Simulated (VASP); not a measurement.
Crystal: Mo.

```
Mo
1.0
    -1.55665    1.55665    1.55665
     1.55665   -1.55665    1.55665
     1.55665    1.55665   -1.55665
Mo
1
Cartesian
  0.0000 0.0000 0.0000
```

Base run:

```yaml
Program: VASP 6.6.1
Functional: LDA
Potentials_or_basis: VASP PAW LDA potentials, release 64 (Mo_sv)
Cutoff: 500 eV
k_mesh: 23 × 23 × 23
Occupations: fermi-dirac, width 0.1 eV
Spin: no spin polarisation
```

Its results: band gap on the k mesh zero (bands 7 and 8 overlap by 5.52 eV); pressure 0.7 GPa.

Q: The run is repeated on the same cell with these changes: k mesh from 23 × 23 × 23 to 14 × 14 × 14. What comes out?

A: Band gap on the k mesh zero (bands 7 and 8 overlap by 5.66 eV); pressure 1.2 GPa.

Timing: of two timed runs behind this (LDA single point), the shorter took 12 s of wall time and the longer 32 s, on one MPI rank of Intel Xeon 8481C. The hosts were shared with other jobs.
